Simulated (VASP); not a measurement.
Input of a VASP 6.6.1 run:

INCAR

```
PREC = Accurate
ENCUT = 500
EDIFF = 1E-6
ISMEAR = 0
SIGMA = 0.1
LREAL = False
LASPH = True
NELM = 120
ALGO = Normal
ISIF = 2
LWAVE = False
LCHARG = False
GGA = PE
NBANDS = 34
GGA_COMPAT = False
```

File KPOINTS:

```
Automatic mesh
0
Gamma
  3 3 4
```

The input POSCAR:

```
In3B2H3
1.0
    6.1334150294      0.0000000000      0.0000000000
   -3.0667075147      5.3116932274      0.0000000000
    0.0000000000      0.0000000000      5.4397241091
In B H
3 2 3
Direct
    0.4967674195      0.5032325805      0.0000000000
    0.4967674195      0.9935348390      0.0000000000
    0.0064651610      0.5032325805      0.0000000000
    0.6666666667      0.3333333333      0.3434685231
    0.6666666667      0.3333333333      0.6565314769
    0.5655430275      0.4344569725      0.5000000000
    0.5655430275      0.1310860551      0.5000000000
    0.8689139449      0.4344569725      0.5000000000
```

Potentials or basis: VASP PAW PBE potentials, release 64 (In_d, B, H).

The run is started by

```console
$ cat potpaw_PBE.64/In_d/POTCAR potpaw_PBE.64/B/POTCAR potpaw_PBE.64/H/POTCAR > POTCAR
$ mpirun -np 1 vasp_std > vasp.out
```

**Question.** Estimate the band gap on the k mesh.

**Answer.** Zero (bands 24 and 25 overlap by 0.83 eV).

**Question.** Predict the pressure.

**Answer.** -0.4 GPa.

**Question.** Predict the largest force.

**Answer.** 0.182 eV/Å.

Stress tensor (GPa, compression positive):
```
 0.54  0.00  0.00
 0.00  0.54  0.00
 0.00  0.00 -2.33
```

Caveat: the k points lie up to 0.39 Å⁻¹ apart, too coarse for converged energies and pressures of a metal; spin-orbit coupling is left out, which moves the levels of the heavy elements.

Run time: the PBE single point behind this (8 atoms in its input) needed 1.9 min on one MPI rank of Intel Xeon 8481C. The host was shared, so the time is rough.
